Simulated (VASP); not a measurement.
Here is a VASP 6.6.1 calculation.

File INCAR:

```
SYSTEM = PaCuGe
ALGO = Normal
EDIFF = 1E-6
EDIFFG = -0.04
ENCUT = 600
GGA = PS
IBRION = 2
ISIF = 4
ISMEAR = 0
ISPIN = 2
LASPH = .True.
LCHARG = .False.
LMAXMIX = 6
LORBIT = 11
LREAL = .False.
LWAVE = .False.
MAGMOM = 0.05 0 0
NELM = 150
NSW = 60
PREC = Accurate
SIGMA = 0.05
```

KPOINTS

```
k-points
0
Gamma
  6 6 4
  0 0 0
```

POSCAR

```
PaCuGe
1.0
    4.0976711619      0.0000000000      0.0000000000
   -2.0488355810      3.5486873226      0.0000000000
    0.0000000000      0.0000000000      3.9611834751
Pa Cu Ge
1 1 1
Direct
    0.0000000000      0.0000000000      0.0000000000
    0.6666666667      0.3333333333      0.5000000000
    0.3333333333      0.6666666667      0.5000000000
```

Potentials or basis: VASP PAW PBE potentials, release 64 (Pa, Cu, Ge_d).

The run is started by

```sh
$ cat potpaw_PBE.64/Pa/POTCAR potpaw_PBE.64/Cu/POTCAR potpaw_PBE.64/Ge_d/POTCAR > POTCAR
$ mpirun -np 1 vasp_std > vasp.out
```

Task: What does it give for the net moment?

Result: 0.00 μB per cell.

Task: Predict the band gap on the k mesh.

Result: Zero (filled and empty bands overlap).

Final structure:
```xyz
3
Lattice="4.1054 0.0000 0.0000 -2.0527 3.5554 0.0000 0.0000 0.0000 3.9463" Properties=species:S:1:pos:R:3 pbc="T T T"
Pa    4.1054    0.0000    0.0000
Cu    2.0527    1.1851    1.9732
Ge    0.0000    2.3702    1.9732
```

Caveat: the k points lie up to 0.40 Å⁻¹ apart in the final cell; spin-orbit coupling is left out, which moves the levels of the heavy elements.

The PBEsol cell relaxation behind this (3 atoms in its input) took 2.2 min of wall time on one MPI rank of Intel Xeon Platinum 8488C (Sapphire Rapids). The host was shared, so the time is rough.
